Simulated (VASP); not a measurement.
# Rh (Fm-3m) in VASP: a series of runs

Runs on Rh. Level: PBE. Tasks: single point.

Everything below comes from runs of VASP 6.6.1. Logs are shortened: lines on timing, memory, paths and dates and some standing lists are left out, and cuts for length are marked.

## 1. The cell of the first run

It takes space group Fm-3m (No. 225, cubic). The conventional cell has a = 3.832 Å, b = 3.832 Å, c = 3.832 Å, α = 90.00°, β = 90.00°, γ = 90.00°. Rh (site symmetry m-3m) has 12 Rh at 2.71 Å within 3.6 Å.

## 2. Single point, PBE

Input file INCAR:

```
PREC = Accurate
ENCUT = 500
EDIFF = 1E-6
ISMEAR = -1
SIGMA = 0.1
LREAL = False
LASPH = True
NELM = 120
ALGO = Normal
ISIF = 2
LWAVE = False
LCHARG = True
GGA = PE
LELF = True
LVHAR = True
NBANDS = 14
GGA_COMPAT = False
```

Input file KPOINTS:

```
Automatic mesh
0
Gamma
  14 14 14
```

Input file POSCAR:

```
Rh
1.0
    0.0000000000      1.9160414258      1.9160414258
    1.9160414258      0.0000000000      1.9160414258
    1.9160414258      1.9160414258      0.0000000000
Rh
1
Direct
    0.0000000000      0.0000000000      0.0000000000
```

Potentials or basis: VASP PAW PBE potentials, release 64 (Rh_pv).

Started as:

```console
cat potpaw_PBE.64/Rh_pv/POTCAR > POTCAR
mpirun -np 1 vasp_std > vasp.out
```

OUTCAR:

```text
PREC = Accurate
   ENCUT = 500
   EDIFF = 1E-6
   ISMEAR = -1
   LREAL = False
   LASPH = True
   NELM = 120
   ISIF = 2
   GGA = PE

 ion  position               nearest neighbor table
   1  0.000  0.000  0.000-

  LATTYP: Found a face centered cubic cell.
 ALAT       =     3.8320828516

  Lattice vectors:

 A1 = (   0.0000000000,   1.9160414258,   1.9160414258)
 A2 = (   1.9160414258,   0.0000000000,   1.9160414258)
 A3 = (   1.9160414258,   1.9160414258,   0.0000000000)

Analysis of symmetry for initial positions (statically):
=====================================================================
 Subroutine PRICEL returns:
 Original cell was already a primitive cell.

 Routine SETGRP: Setting up the symmetry group for a
 face centered cubic supercell.

 Subroutine GETGRP returns: Found 48 space group operations
 (whereof 48 operations were pure point group operations)
 out of a pool of 48 trial point group operations.

The static configuration has the point symmetry O_h .

Analysis of symmetry for dynamics (positions and initial velocities):
=====================================================================
 Subroutine PRICEL returns:
 Original cell was already a primitive cell.

 Routine SETGRP: Setting up the symmetry group for a
 face centered cubic supercell.

 Subroutine GETGRP returns: Found 48 space group operations
 (whereof 48 operations were pure point group operations)
 out of a pool of 48 trial point group operations.

The dynamic configuration has the point symmetry O_h .

 Subroutine INISYM returns: Found 48 space group operations
 (whereof 48 operations are pure point group operations),
 and found     1 'primitive' translations

----------------------------------------------------------------------------------------

                                     Primitive cell

  volume of cell :      14.0684

  direct lattice vectors                    reciprocal lattice vectors
     0.000000000  1.916041426  1.916041426    -0.260954692  0.260954692  0.260954692
     1.916041426  0.000000000  1.916041426     0.260954692 -0.260954692  0.260954692
     1.916041426  1.916041426  0.000000000     0.260954692  0.260954692 -0.260954692

  length of vectors
     2.709691770  2.709691770  2.709691770     0.451986785  0.451986785  0.451986785

  position of ions in fractional coordinates (direct lattice)
     0.000000000  0.000000000  0.000000000

  ion indices of the primitive-cell ions
   primitive index   ion index
                 1           1

----------------------------------------------------------------------------------------

 KPOINTS: Automatic mesh

Automatic generation of k-mesh.
 Grid dimensions read from file:
 generate k-points for:   14   14   14

 Generating k-lattice:

  Cartesian coordinates                     Fractional coordinates (reciprocal lattice)
    -0.018639621  0.018639621  0.018639621     0.071428571  0.000000000  0.000000000
     0.018639621 -0.018639621  0.018639621     0.000000000  0.071428571  0.000000000
     0.018639621  0.018639621 -0.018639621     0.000000000  0.000000000  0.071428571

  Length of vectors
     0.032284770  0.032284770  0.032284770

  Shift w.r.t. Gamma in fractional coordinates (k-lattice)
     0.000000000  0.000000000  0.000000000

 Subroutine IBZKPT returns following result:
 ===========================================

 Found    104 irreducible k-points:

 Following reciprocal coordinates:
            Coordinates               Weight
  0.000000  0.000000  0.000000      1.000000
  0.071429  0.000000  0.000000      8.000000
  0.142857  0.000000  0.000000      8.000000
  0.214286  0.000000  0.000000      8.000000
  0.285714  0.000000  0.000000      8.000000
  0.357143  0.000000  0.000000      8.000000
[... 16 lines left out ...]
  0.214286  0.142857  0.000000     24.000000
  0.285714  0.142857  0.000000     24.000000
 [... further k-points ...]
   k-points           NKPTS =    104   k-points in BZ     NKDIM =    104   number of bands    NBANDS=     14
   number of dos      NEDOS =    301   number of ions     NIONS =      1
   total plane-waves  NPLWV =   8000
   dimension x,y,z NGX =    20 NGY =   20 NGZ =   20
   dimension x,y,z NGXF=    40 NGYF=   40 NGZF=   40
   ions per type =               1
   NGX,Y,Z   is equivalent  to a cutoff of  12.27, 12.27, 12.27 a.u.
   NGXF,Y,Z  is equivalent  to a cutoff of  24.54, 24.54, 24.54 a.u.
 SYSTEM =  unknown system
   PREC   = accura    normal or accurate (medium, high low for compatibility)
   ISTART =      0    job   : 0-new  1-cont  2-samecut
   ICHARG =      2    charge: 1-file 2-atom 10-const
   ISPIN  =      1    spin polarized calculation?
   LNONCOLLINEAR =      F non collinear calculations
   LSORBIT =      F    spin-orbit coupling
   LASPH  =      T    aspherical Exc in radial PAW
   ENCUT  =  500.0 eV  36.75 Ry    6.06 a.u.   4.94  4.94  4.94*2*pi/ulx,y,z
   NELM   =    120;   NELMIN=  2; NELMDL= -5     # of ELM steps
   EDIFF  = 0.1E-05   stopping-criterion for ELM
   LREAL  =      F    real-space projection
   EDIFFG = 0.1E-04   stopping-criterion for IOM
   NSW    =      0    number of steps for IOM
   IBRION =     -1    ionic relax: 0-MD 1-quasi-New 2-CG
   NFREE  =      0    steps in history (QN), initial steepest desc. (CG)
   ISIF   =      2    stress and relaxation
   ISYM   =      2    0-nonsym 1-usesym 2-fastsym
   POTIM  = 0.5000    time-step for ionic-motion
   TEBEG  =    0.0;   TEEND  =   0.0 temperature during run
   PSTRESS=    0.0 pullay stress
   NELECT =      15.0000    total number of electrons
   NUPDOWN=      -1.0000    fix difference up-down
   EMIN   =  10.00;   EMAX   =-10.00  energy-range for DOS
   EFERMI =   0.00;   METHOD = LEGACY
   ISMEAR =    -1;   SIGMA  =   0.10  broadening in eV -4-tet -1-fermi 0-gaus
   EFERMI_NEDOS =   21; number of points for ismear=-14 and -15
   IALGO  =     38    algorithm
   IMIX   =      4    mixing-type and parameters
     AMIX     =   0.40;   BMIX     =  1.00
     AMIX_MAG =   1.60;   BMIX_MAG =  1.00
  volume/ion in A,a.u.               =      14.07        94.94
  Fermi-wavevector in a.u.,A,eV,Ry     =   1.672465  3.160500 38.057387  2.797139
  Thomas-Fermi vector in A             =   2.757607
   LORBIT       =      0    0 simple, 1 ext, 2 COOP (PROOUT), +10 PAW based schemes
   GGA     = PE    functional components
   LHFCALC =     F    Hartree Fock is set to
   AEXX    =    0.0000 exact exchange contribution
   IVDW    =     0    specifies the selected vdW correction
   LEPSILON=     F    determine dielectric tensor
   LRPA    =     F    only Hartree local field effects (RPA)
 non-spin polarized calculation
  energy-cutoff  :      500.00
  volume of cell :       14.07
 maximum number of plane-waves:       368
   NGX =  9   NGY =  9   NGZ =  9

 number of electron      15.0000003 magnetization

 Free energy of the ion-electron system (eV)
  ---------------------------------------------------
  ext. energy  EPLUGINS =         0.00000000
  ---------------------------------------------------
  free energy    TOTEN  =        -7.28017548 eV

  energy without entropy =       -7.23520157  energy(sigma->0) =       -7.25768852

 E-fermi :  11.4838     XC(G=0): -13.8822

 val. band max:       11.4558333561   @ k =  -0.2857   0.3571   0.0714
 cond. band min:      11.4876790892   @ k =   0.3571   0.0714   0.0000
 fundamental gap:      0.0318457330
 Fermi energy:        11.4838167242

 k-point     1 :       0.0000    0.0000    0.0000
  band No.  band energies     occupation
      1     -34.8409      2.00000
      2     -34.8409      2.00000
      3     -34.8409      2.00000
      4       3.6968      2.00000
      5       8.5248      2.00000
      6       8.5248      2.00000
      7       8.5248      2.00000
      8      10.5360      1.99985
      9      10.5360      1.99985
     10      27.4966      0.00000
     11      32.1096      0.00000
     12      32.8263      0.00000
     13      32.8263      0.00000
     14      32.8263      0.00000

 k-point     2 :       0.0714    0.0000    0.0000
  band No.  band energies     occupation
      1     -34.8754      2.00000
      2     -34.8456      2.00000
      3     -34.8456      2.00000
      4       3.8972      2.00000
      5       8.4389      2.00000
      6       8.6014      2.00000
      7       8.6014      2.00000
      8      10.4945      1.99990
      9      10.4945      1.99990
     10      27.7776      0.00000
     11      31.7463      0.00000
     12      32.1126      0.00000
     13      33.1136      0.00000
     14      33.1136      0.00000

 k-point     3 :       0.1429    0.0000    0.0000
  band No.  band energies     occupation
      1     -34.9717      2.00000
      2     -34.8587      2.00000
      3     -34.8587      2.00000
      4       4.4531      2.00000
      5       8.2542      2.00000
      6       8.7790      2.00000
      7       8.7790      2.00000
      8      10.4327      1.99995
      9      10.4327      1.99995
     10      28.4396      0.00000
     11      29.7633      0.00000
     12      32.1107      0.00000
     13      33.9259      0.00000
     14      33.9259      0.00000
[... 324 lines left out ...]
 k-point    23 :       0.2143    0.1429    0.0000
  band No.  band energies     occupation
      1     -35.0568      2.00000
      2     -34.9117      2.00000
      3     -34.9061      2.00000
      4       5.2879      2.00000
      5       7.6283      2.00000
      6       9.1678      2.00000
      7       9.3063      2.00000
      8       9.9035      2.00000
      9      10.9383      1.99149
     10      29.3187      0.00000
     11      29.7482      0.00000
     12      32.1094      0.00000
     13      32.2128      0.00000
     14      32.8035      0.00000

 k-point    24 :       0.2857    0.1429    0.0000
  band No.  band energies     occupation
      1     -35.1798      2.00000
      2     -34.9352      2.00000
      3     -34.9278      2.00000
      4       5.9231      2.00000
      5       7.5477      2.00000
      6       8.8622      2.00000
      7       9.4014      2.00000
      8      10.6141      1.99967
      9      11.2364      1.84463
     10      27.2693      0.00000
     11      29.7668      0.00000
     12      31.8679      0.00000
     13      32.1080      0.00000
     14      33.2001      0.00000

 [... further k-points ...]

------------------------ aborting loop because EDIFF is reached ----------------------------------------

  FORCE on cell =-STRESS in cart. coord.  units (eV):
  Direction    XX          YY          ZZ          XY          YZ          ZX
  --------------------------------------------------------------------------------------
  -------------------------------------------------------------------------------------
  Total        0.0080973      0.0080973      0.0080973      0.0000000      0.0000000     -0.0000000
  in kB        0.9221561      0.9221561      0.9221561      0.0000000      0.0000000     -0.0000000
  external PRESSURE =       0.9221561 kB  Pullay stress =       0.0000000 kB

 VOLUME and BASIS-vectors are now :
 -----------------------------------------------------------------------------
  energy-cutoff  :      500.00
  volume of cell :       14.07
      direct lattice vectors                 reciprocal lattice vectors
     0.000000000  1.916041426  1.916041426    -0.260954692  0.260954692  0.260954692
     1.916041426  0.000000000  1.916041426     0.260954692 -0.260954692  0.260954692
     1.916041426  1.916041426  0.000000000     0.260954692  0.260954692 -0.260954692

 POSITION                                       TOTAL-FORCE (eV/Angst)
 -----------------------------------------------------------------------------------
      0.00000      0.00000      0.00000         0.000000      0.000000     -0.000000
 -----------------------------------------------------------------------------------
    total drift:                               -0.000000     -0.000000     -0.000000

  FREE ENERGIE OF THE ION-ELECTRON SYSTEM (eV)
  ---------------------------------------------------
  free  energy   TOTEN  =        -7.2801754753 eV

  energy  without entropy=       -7.2352015705  energy(sigma->0) =       -7.25768852
```

Wall time 14 s (1 thread of AMD EPYC 7R43 (Zen 3), shared host); peak memory 0.1 GiB.

What came out:

| Quantity | Value |
| --- | --- |
| Free energy | -7.2802 eV |
| Pressure | 0.1 GPa |
| Band gap on the k mesh | zero (an odd number of electrons rules out a gap without spin polarisation) |

Levels at points of the mesh, in eV from the Fermi level:
```csv
k point,band 4,band 5,band 6,band 7,band 8,band 9,band 10,band 11
"(0.00, 0.00, 0.00)",-7.79,-2.96,-2.96,-2.96,-0.95,-0.95,16.01,20.63
"(0.50, 0.00, 0.00)",-5.92,-3.03,-3.03,0.56,0.56,0.76,8.42,15.51
"(0.50, 0.50, 0.00)",-6.09,-5.73,0.53,0.96,0.96,3.24,11.99,13.19
```

## 3. Single point, PBE

This run uses another cell than the first one, of 13.81 Å³/atom.

Input file INCAR:

```
SYSTEM = Rh
ALGO     = Normal         ! electronic algorithm
EDIFF    = 1E-6           ! SCF threshold, eV
ENCUT    = 500            ! plane-wave cutoff, eV
GGA      = PE             ! functional
GGA_COMPAT= .FALSE.      
ISIF     = 2              ! what is computed and relaxed
ISMEAR   = -1             ! smearing method
LASPH    = .TRUE.         ! aspherical terms in the spheres
LCHARG   = .FALSE.        ! write CHGCAR
LREAL    = .FALSE.        ! projectors in reciprocal space
LWAVE    = .FALSE.        ! write WAVECAR
NBANDS   = 14             ! bands
NELM     = 120            ! most SCF steps
PREC     = Accurate       ! precision mode
SIGMA    = 0.1            ! smearing width, eV
```

Input file KPOINTS:

```
k-points
0
G
  14 14 14
  0 0 0
```

Input file POSCAR:

```
Rh
1.0
    0.0000000000      1.9042393107      1.9042393107
    1.9042393107      0.0000000000      1.9042393107
    1.9042393107      1.9042393107      0.0000000000
Rh
1
Direct
    0.0000000000      0.0000000000      0.0000000000
```

Potentials or basis: VASP PAW PBE potentials, release 64 (Rh_pv).

Started as:

```console
cat potpaw_PBE.64/Rh_pv/POTCAR > POTCAR
mpirun -np 1 vasp_std > vasp.out
```

OUTCAR:

```text
SYSTEM = Rh
   EDIFF = 1E-6
   ENCUT = 500
   GGA = PE
   ISIF = 2
   ISMEAR = -1
   LASPH = .TRUE.
   LREAL = .FALSE.
   NELM = 120
   PREC = Accurate

 ion  position               nearest neighbor table
   1  0.000  0.000  0.000-

  LATTYP: Found a face centered cubic cell.
 ALAT       =     3.8084786214

  Lattice vectors:

 A1 = (   0.0000000000,   1.9042393107,   1.9042393107)
 A2 = (   1.9042393107,   0.0000000000,   1.9042393107)
 A3 = (   1.9042393107,   1.9042393107,   0.0000000000)

Analysis of symmetry for initial positions (statically):
=====================================================================
 Subroutine PRICEL returns:
 Original cell was already a primitive cell.

 Routine SETGRP: Setting up the symmetry group for a
 face centered cubic supercell.

 Subroutine GETGRP returns: Found 48 space group operations
 (whereof 48 operations were pure point group operations)
 out of a pool of 48 trial point group operations.

The static configuration has the point symmetry O_h .

[... 166 lines left out ...]
      1     -34.5378      2.00000
      2     -34.5378      2.00000
      3     -34.5378      2.00000
      4       3.8964      2.00000
      5       8.7733      2.00000
      6       8.7733      2.00000
      7       8.7733      2.00000
      8      10.8447      1.99988
      9      10.8447      1.99988
     10      27.8217      0.00000
     11      32.3895      0.00000
     12      33.2564      0.00000
     13      33.2564      0.00000
     14      33.2564      0.00000
[... 377 lines left out ...]
      1     -34.8995      2.00000
      2     -34.6382      2.00000
      3     -34.6303      2.00000
      4       6.1461      2.00000
      5       7.7700      2.00000
      6       9.1177      2.00000
      7       9.6743      2.00000
      8      10.9228      1.99974
      9      11.5653      1.85305
     10      27.7584      0.00000
     11      30.2052      0.00000
     12      32.3888      0.00000
     13      32.4299      0.00000
     14      33.7076      0.00000

 [... further k-points ...]

------------------------ aborting loop because EDIFF is reached ----------------------------------------

  FORCE on cell =-STRESS in cart. coord.  units (eV):
  Direction    XX          YY          ZZ          XY          YZ          ZX
  --------------------------------------------------------------------------------------
  -------------------------------------------------------------------------------------
  Total        0.4341783      0.4341783      0.4341783     -0.0000000     -0.0000000     -0.0000000
  in kB       50.3714059     50.3714059     50.3714059     -0.0000000     -0.0000000     -0.0000000
  external PRESSURE =      50.3714059 kB  Pullay stress =       0.0000000 kB

 VOLUME and BASIS-vectors are now :
 -----------------------------------------------------------------------------
  energy-cutoff  :      500.00
  volume of cell :       13.81
      direct lattice vectors                 reciprocal lattice vectors
     0.000000000  1.904239311  1.904239311    -0.262572040  0.262572040  0.262572040
     1.904239311  0.000000000  1.904239311     0.262572040 -0.262572040  0.262572040
     1.904239311  1.904239311  0.000000000     0.262572040  0.262572040 -0.262572040

 POSITION                                       TOTAL-FORCE (eV/Angst)
 -----------------------------------------------------------------------------------
      0.00000      0.00000      0.00000        -0.000000     -0.000000     -0.000000
 -----------------------------------------------------------------------------------
    total drift:                               -0.000000     -0.000000     -0.000000

  FREE ENERGIE OF THE ION-ELECTRON SYSTEM (eV)
  ---------------------------------------------------
  free  energy   TOTEN  =        -7.2760206699 eV

  energy  without entropy=       -7.2326613445  energy(sigma->0) =       -7.25434101
```

stdout:

```text
POSCAR found type information on POSCAR Rh
 POSCAR found :  1 types and       1 ions
 scaLAPACK will be used
 LDA part: xc-table for (Slater+PW92), standard interpolation
 POSCAR, INCAR and KPOINTS ok, starting setup
 FFT: planning ... GRIDC
 FFT: planning ... GRID_SOFT
 FFT: planning ... GRID
 WAVECAR not read
 entering main loop
```

Run time: 13 s. Hardware: 1 thread of AMD EPYC 7R43 (Zen 3), shared host; peak memory 0.1 GiB.

What came out:

```
Free energy            : -7.2760 eV
Pressure               : 5.0 GPa
Band gap on the k mesh : zero (an odd number of electrons rules out a gap without spin polarisation)
```

Caveat: the cell stands under pressure.

The gap in the log of VASP goes by the Fermi energy; the results here count the filled bands.